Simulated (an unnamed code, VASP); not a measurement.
# Li: VASP beside the unnamed code

File INCAR:

```
PREC = Accurate ; ENCUT = 600
EDIFF = 1E-6 ; ISMEAR = -1
SIGMA = 0.1 ; LREAL = False
LASPH = True ; NELM = 80
ALGO = Normal ; ISIF = 3
LWAVE = False ; LCHARG = False
GGA = CA ; IBRION = 2
NSW = 80 ; EDIFFG = -0.01
```

The input KPOINTS:

```
Automatic mesh
0
Gamma
  13 13 13
```

The input POSCAR:

```
Li
1.0
   -1.7546500000      1.7546500000      1.7546500000
    1.7546500000     -1.7546500000      1.7546500000
    1.7546500000      1.7546500000     -1.7546500000
Li
1
Direct
    0.0000000000      0.0000000000      0.0000000000
```

Input for the unnamed code:

```yaml
crystal:
  lattice:
    - [-1.75465, 1.75465, 1.75465]
    - [1.75465, -1.75465, 1.75465]
    - [1.75465, 1.75465, -1.75465]
  atoms:
    - { symbol: Li, position: [0.0, 0.0, 0.0] }
hamiltonian:
  xc: lda
  pseudopotentials:
    kind: paw
    paw:
      Li: "pseudopotentials/Li.paw"
basis:
  ecutwfc: 420
  fft_grid_basis: typed
kpoints:
  mp_grid: { grid: [13, 13, 13], shift: [0, 0, 0] }
magnetization:
  spin_polarized: false
scf:
  occupations: { method: fermi_dirac, width: 0.1 }
relax:
  max_steps: 60
  f_tol: 0.01
  cell: {}
```

Alike in both runs: task relaxation of cell and atoms; functional LDA; k mesh 13 × 13 × 13; occupations fermi-dirac, width 0.1 eV; no spin polarisation.

|  | VASP | unnamed code |
| --- | --- | --- |
| version | VASP 6.6.1 | unnamed code |
| potentials or method | VASP PAW LDA potentials, release 64 (Li_sv), cutoff 600 eV | plane waves (420 eV) with PAW, scalar-relativistic |
| valence electrons in the cell | 3 | 3 |

The unnamed code gave:

| Item | Value |
| --- | --- |
| relaxed volume (Å³/atom) | 19.02 |
| relaxed cell length with the largest relative difference (Å) | 2.913 |

Which values does VASP return?

Relaxed volume (Å³/atom): 18.68; relaxed cell length with the largest relative difference (Å): 2.895.

LDA's correlation is that of Perdew and Zunger in VASP and of Perdew and Wang (1992) in the unnamed code.

Noted on VASP's run: the cutoff is short for stress, so the pressure is rough.
